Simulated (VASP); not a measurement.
# SiC in VASP: single point with PBE+D3(BJ)

Aim: the single point of SiC with PBE+D3(BJ).

Program: VASP 6.6.1. These are calculated values, not measurements. Logs are shortened: lines on timing, memory, paths and dates and some standing lists are left out, and cuts for length are marked.

## 1. The cell of the first run

The cell holds a sheet with vacuum, 2 atoms: a = 3.091 Å, b = 3.091 Å, c = 23.800 Å, α = 90.00°, β = 90.00°, γ = 120.00°.

## 2. Single point, PBE+D3(BJ)

Input file INCAR:

```
SYSTEM = SiC
  PREC = Accurate
  ENCUT = 520
  EDIFF = 1E-6
  ISMEAR = 0
  SIGMA = 0.03
  LREAL = .False.
  LASPH = .True.
  NELM = 120
  ALGO = Normal
  ISIF = 2
  LWAVE = .False.
  LCHARG = .False.
  LDIPOL = .True.
  IDIPOL = 3
  DIPOL = 0.5 0.5 0.294
  GGA = PE
  IVDW = 12
  NBANDS = 11
  GGA_COMPAT = .False.
  NELMDL = -8
```

Input file KPOINTS:

```
Automatic mesh
0
Gamma
  12 12 1
  0 0 0
```

Input file POSCAR:

```
SiC
1.0
    3.0912747762      0.0000000000      0.0000000000
   -1.5456373881      2.6771224863      0.0000000000
    0.0000000000      0.0000000000     23.8000000000
Si C
1 1
Direct
    0.3333333333      0.6666666667      0.2941176471
    0.6666666667      0.3333333333      0.2941176471
```

Potentials or basis: VASP PAW PBE potentials, release 64 (Si, C).

On the command line:

```bash
cat potpaw_PBE.64/Si/POTCAR potpaw_PBE.64/C/POTCAR > POTCAR
mpirun -np 1 vasp_std > vasp.out
```

OUTCAR:

```text
SYSTEM = SiC
   PREC = Accurate
   ENCUT = 520
   EDIFF = 1E-6
   ISMEAR = 0
   LREAL = .False.
   LASPH = .True.
   NELM = 120
   ISIF = 2
   GGA = PE
   IVDW = 12
   NELMDL = -8
 IVDW          = 12

 ion  position               nearest neighbor table
   1  0.333  0.667  0.294-   2 1.78   2 1.78   2 1.78
   2  0.667  0.333  0.294-   1 1.78   1 1.78   1 1.78

  LATTYP: Found a hexagonal cell.
 ALAT       =     3.0912747762
 C/A-ratio  =     7.6990891212

  Lattice vectors:

 A1 = (   3.0912747762,   0.0000000000,   0.0000000000)
 A2 = (  -1.5456373881,   2.6771224863,   0.0000000000)
 A3 = (   0.0000000000,   0.0000000000,  23.8000000000)

Analysis of symmetry for initial positions (statically):
=====================================================================
 Subroutine PRICEL returns:
 Original cell was already a primitive cell.

 Routine SETGRP: Setting up the symmetry group for a
 hexagonal supercell.

 Subroutine GETGRP returns: Found 12 space group operations
 (whereof  6 operations were pure point group operations)
 out of a pool of 24 trial point group operations.

The static configuration has the point symmetry C_3v.
 The point group associated with its full space group is D_3h.

Analysis of symmetry for dynamics (positions and initial velocities):
=====================================================================
 Subroutine PRICEL returns:
 Original cell was already a primitive cell.

 Routine SETGRP: Setting up the symmetry group for a
 hexagonal supercell.

 Subroutine GETGRP returns: Found 12 space group operations
 (whereof  6 operations were pure point group operations)
 out of a pool of 24 trial point group operations.

The dynamic configuration has the point symmetry C_3v.
 The point group associated with its full space group is D_3h.

 Subroutine INISYM returns: Found 12 space group operations
 (whereof  6 operations are pure point group operations),
 and found     1 'primitive' translations

----------------------------------------------------------------------------------------

                                     Primitive cell

  volume of cell :     196.9622

  direct lattice vectors                    reciprocal lattice vectors
     3.091274776  0.000000000  0.000000000     0.323491140  0.186767696  0.000000000
    -1.545637388  2.677122486  0.000000000     0.000000000  0.373535393  0.000000000
     0.000000000  0.000000000 23.800000000     0.000000000  0.000000000  0.042016807

  length of vectors
     3.091274776  3.091274776 23.800000000     0.373535393  0.373535393  0.042016807

  position of ions in fractional coordinates (direct lattice)
     0.333333333  0.666666667  0.294117647
     0.666666667  0.333333333  0.294117647

  ion indices of the primitive-cell ions
   primitive index   ion index
                 1           1
                 2           2

----------------------------------------------------------------------------------------

 KPOINTS: Automatic mesh

Automatic generation of k-mesh.
 Grid dimensions read from file:
 generate k-points for:   12   12    1

 Generating k-lattice:

  Cartesian coordinates                     Fractional coordinates (reciprocal lattice)
     0.026957595  0.015563975  0.000000000     0.083333333 -0.000000000  0.000000000
     0.000000000  0.031127949  0.000000000     0.000000000  0.083333333  0.000000000
     0.000000000  0.000000000  0.042016807     0.000000000  0.000000000  1.000000000

  Length of vectors
     0.031127949  0.031127949  0.042016807

  Shift w.r.t. Gamma in fractional coordinates (k-lattice)
     0.000000000  0.000000000  0.000000000

 Subroutine IBZKPT returns following result:
 ===========================================

 Found     19 irreducible k-points:

 Following reciprocal coordinates:
            Coordinates               Weight
  0.000000  0.000000  0.000000      1.000000
  0.083333 -0.000000  0.000000      6.000000
  0.166667  0.000000  0.000000      6.000000
  0.250000 -0.000000  0.000000      6.000000
  0.333333  0.000000  0.000000      6.000000
  0.416667 -0.000000  0.000000      6.000000
[... 11 lines left out ...]
  0.333333  0.250000  0.000000     12.000000
  0.333333  0.333333  0.000000      2.000000
   k-points           NKPTS =     19   k-points in BZ     NKDIM =     19   number of bands    NBANDS=     11
   number of dos      NEDOS =    301   number of ions     NIONS =      2
   total plane-waves  NPLWV = 103680
   dimension x,y,z NGX =    24 NGY =   24 NGZ =  180
   dimension x,y,z NGXF=    48 NGYF=   48 NGZF=  360
   ions per type =               1   1
   NGX,Y,Z   is equivalent  to a cutoff of  12.91, 12.91, 12.57 a.u.
   NGXF,Y,Z  is equivalent  to a cutoff of  25.81, 25.81, 25.15 a.u.
 SYSTEM =  SiC
   PREC   = accura    normal or accurate (medium, high low for compatibility)
   ISTART =      0    job   : 0-new  1-cont  2-samecut
   ICHARG =      2    charge: 1-file 2-atom 10-const
   ISPIN  =      1    spin polarized calculation?
   LNONCOLLINEAR =      F non collinear calculations
   LSORBIT =      F    spin-orbit coupling
   LASPH  =      T    aspherical Exc in radial PAW
   ENCUT  =  520.0 eV  38.22 Ry    6.18 a.u.   5.75  5.75 44.25*2*pi/ulx,y,z
   NELM   =    120;   NELMIN=  2; NELMDL= -8     # of ELM steps
   EDIFF  = 0.1E-05   stopping-criterion for ELM
   LREAL  =      F    real-space projection
   EDIFFG = 0.1E-04   stopping-criterion for IOM
   NSW    =      0    number of steps for IOM
   IBRION =     -1    ionic relax: 0-MD 1-quasi-New 2-CG
   NFREE  =      0    steps in history (QN), initial steepest desc. (CG)
   ISIF   =      2    stress and relaxation
   ISYM   =      2    0-nonsym 1-usesym 2-fastsym
   POTIM  = 0.5000    time-step for ionic-motion
   TEBEG  =    0.0;   TEEND  =   0.0 temperature during run
   PSTRESS=    0.0 pullay stress
   NELECT =       8.0000    total number of electrons
   NUPDOWN=      -1.0000    fix difference up-down
   EMIN   =  10.00;   EMAX   =-10.00  energy-range for DOS
   EFERMI =   0.00;   METHOD = LEGACY
   ISMEAR =     0;   SIGMA  =   0.03  broadening in eV -4-tet -1-fermi 0-gaus
   EFERMI_NEDOS =   21; number of points for ismear=-14 and -15
   IALGO  =     38    algorithm
   IMIX   =      4    mixing-type and parameters
     AMIX     =   0.40;   BMIX     =  1.00
     AMIX_MAG =   1.60;   BMIX_MAG =  1.00
  volume/ion in A,a.u.               =      98.48       664.58
  Fermi-wavevector in a.u.,A,eV,Ry     =   0.562744  1.063431  4.308698  0.316680
  Thomas-Fermi vector in A             =   1.599592
   LORBIT       =      0    0 simple, 1 ext, 2 COOP (PROOUT), +10 PAW based schemes
   GGA     = PE    functional components
   LHFCALC =     F    Hartree Fock is set to
   AEXX    =    0.0000 exact exchange contribution
   IVDW    =    12    specifies the selected vdW correction
   LEPSILON=     F    determine dielectric tensor
   LRPA    =     F    only Hartree local field effects (RPA)
 non-spin polarized calculation
 Gauss-broadening in eV      SIGMA  =   0.03
  energy-cutoff  :      520.00
  volume of cell :      196.96
 maximum number of plane-waves:      5328
 NGX is ok and might be reduce to    24

 dipolmoment           0.000000      0.000000     -0.000001 electrons x Angstroem

 number of electron       8.0000000 magnetization

 dipolmoment           0.000000      0.000000      0.000005 electrons x Angstroem

 Free energy of the ion-electron system (eV)
  ---------------------------------------------------
  ext. energy  EPLUGINS =         0.00000000
  ---------------------------------------------------
  free energy    TOTEN  =       -14.05343573 eV

  energy without entropy =      -14.05343573  energy(sigma->0) =      -14.05343573

 E-fermi :  -3.4864     XC(G=0):  -1.8459

 val. band max:       -3.6385207866   @ k =   0.3333   0.3333   0.0000
 cond. band min:      -1.0922848067   @ k =   0.5000  -0.0000   0.0000
 fundamental gap:      2.5462359800
 Fermi energy:        -3.4864495897

 k-point     1 :       0.0000    0.0000    0.0000
  band No.  band energies     occupation
      1     -17.3400      2.00000
      2      -7.4156      2.00000
      3      -4.9647      2.00000
      4      -4.9647      2.00000
      5      -0.5668      0.00000
      6       1.0755      0.00000
      7       1.3910      0.00000
      8       1.9615      0.00000
      9       2.0069      0.00000
     10       3.0124      0.00000
     11       3.4213      0.00000

 k-point     2 :       0.0833   -0.0000    0.0000
  band No.  band energies     occupation
      1     -17.2254      2.00000
      2      -7.2956      2.00000
      3      -5.4650      2.00000
      4      -5.1002      2.00000
      5      -0.3782      0.00000
      6       1.2069      0.00000
      7       1.5400      0.00000
      8       2.1254      0.00000
      9       2.1424      0.00000
     10       3.1461      0.00000
     11       3.5182      0.00000

 k-point     3 :       0.1667    0.0000    0.0000
  band No.  band energies     occupation
      1     -16.8857      2.00000
      2      -6.9394      2.00000
      3      -6.6664      2.00000
      4      -5.4359      2.00000
      5       0.0612      0.00000
      6       1.5752      0.00000
      7       1.9610      0.00000
      8       2.3651      0.00000
      9       2.5247      0.00000
     10       3.0205      0.00000
     11       3.6229      0.00000

 k-point     4 :       0.2500   -0.0000    0.0000
  band No.  band energies     occupation
      1     -16.3346      2.00000
      2      -8.1433      2.00000
      3      -6.3615      2.00000
      4      -5.8332      2.00000
      5       0.5141      0.00000
      6       1.8173      0.00000
      7       2.0602      0.00000
      8       2.7528      0.00000
      9       2.8397      0.00000
     10       3.5352      0.00000
     11       3.5631      0.00000

 k-point     5 :       0.3333    0.0000    0.0000
  band No.  band energies     occupation
      1     -15.6084      2.00000
      2      -9.6330      2.00000
      3      -6.1795      2.00000
      4      -5.6015      2.00000
      5       0.5369      0.00000
      6       0.7784      0.00000
      7       2.4561      0.00000
      8       3.5356      0.00000
      9       3.7581      0.00000
     10       4.4009      0.00000
     11       4.5387      0.00000
[... 141 lines left out ...]
 k-point    16 :       0.4167    0.1667    0.0000
  band No.  band energies     occupation
      1     -14.1483      2.00000
      2     -11.2553      2.00000
      3      -7.9077      2.00000
      4      -4.0682      2.00000
      5      -1.0054      0.00000
      6       1.9870      0.00000
      7       4.5465      0.00000
      8       4.6353      0.00000
      9       5.9795      0.00000
     10       6.7598      0.00000
     11       7.0411      0.00000

 k-point    17 :       0.2500    0.2500    0.0000
  band No.  band energies     occupation
      1     -14.6050      2.00000
      2     -10.3290      2.00000
      3      -8.2973      2.00000
      4      -4.5378      2.00000
      5      -0.2210      0.00000
      6       2.6687      0.00000
      7       3.9438      0.00000
      8       4.1607      0.00000
      9       5.2893      0.00000
     10       5.3176      0.00000
     11       5.6723      0.00000

 k-point    18 :       0.3333    0.2500    0.0000
  band No.  band energies     occupation
      1     -14.0197      2.00000
      2     -10.9054      2.00000
      3      -8.8124      2.00000
      4      -3.9070      2.00000
      5      -0.8958      0.00000
      6       3.1268      0.00000
      7       3.6858      0.00000
      8       4.7337      0.00000
      9       6.4367      0.00000
     10       6.6034      0.00000
     11       6.8775      0.00000

 k-point    19 :       0.3333    0.3333    0.0000
  band No.  band energies     occupation
      1     -13.7876      2.00000
      2     -10.8962      2.00000
      3      -9.3005      2.00000
      4      -3.6385      2.00000
      5      -1.0727      0.00000
      6       3.2774      0.00000
      7       3.6161      0.00000
      8       5.1868      0.00000
      9       6.9078      0.00000
     10       7.8144      0.00000
     11       7.9344      0.00000

------------------------ aborting loop because EDIFF is reached ----------------------------------------

 vacuum level on the upper side and lower side of the slab       (xc-potential included)        -0.008        -0.008

 Edisp (eV)   -0.24411

 E8    (eV) :    -0.0968

  FORCE on cell =-STRESS in cart. coord.  units (eV):
  Direction    XX          YY          ZZ          XY          YZ          ZX
  --------------------------------------------------------------------------------------
  -------------------------------------------------------------------------------------
  Total      -0.01837    -0.01837    -0.00612     0.00000    -0.00000     0.00000
  in kB      -0.14946    -0.14946    -0.04976     0.00000    -0.00000     0.00000
  external pressure =       -0.12 kB  Pullay stress =        0.00 kB

 VOLUME and BASIS-vectors are now :
 -----------------------------------------------------------------------------
  energy-cutoff  :      520.00
  volume of cell :      196.96
      direct lattice vectors                 reciprocal lattice vectors
     3.091274776  0.000000000  0.000000000     0.323491140  0.186767696  0.000000000
    -1.545637388  2.677122486  0.000000000     0.000000000  0.373535393  0.000000000
     0.000000000  0.000000000 23.800000000     0.000000000  0.000000000  0.042016807

 POSITION                                       TOTAL-FORCE (eV/Angst)
 -----------------------------------------------------------------------------------
     -0.00000      1.78475      7.00000         0.000000      0.000000      0.000000
      1.54564      0.89237      7.00000        -0.000000     -0.000000      0.000000
 -----------------------------------------------------------------------------------
    total drift:                                0.000000     -0.000000      0.000047

  FREE ENERGIE OF THE ION-ELECTRON SYSTEM (eV)
  ---------------------------------------------------
  free  energy   TOTEN  =       -14.2975492467 eV

  energy  without entropy=      -14.2975492467  energy(sigma->0) =      -14.29754925

 vacuum level on the upper side and lower side of the slab         1.378         1.378
```

Wall time 60 s (1 thread of Intel Xeon Platinum 8259CL at 2.50GHz (Skylake/Cascade Lake), shared host); peak memory 0.31 GiB.

Results:

```yaml
Free_energy: -14.2975 eV
Band_gap_on_the_k_mesh: 2.55 eV (least direct gap 2.57 eV)
Dispersion_energy_per_atom: -0.122 eV
```

Levels at points of the mesh, in eV from the valence-band top:
| k point | band 1 | band 2 | band 3 | band 4 | band 5 | band 6 | band 7 | band 8 |
| --- | --- | --- | --- | --- | --- | --- | --- | --- |
| (0.00, 0.00, 0.00) | -13.70 | -3.78 | -1.33 | -1.33 | 3.07 | 4.71 | 5.03 | 5.60 |
| (0.50, 0.00, 0.00) | -10.74 | -7.88 | -2.85 | -0.70 | 2.55 | 3.87 | 8.02 | 9.14 |
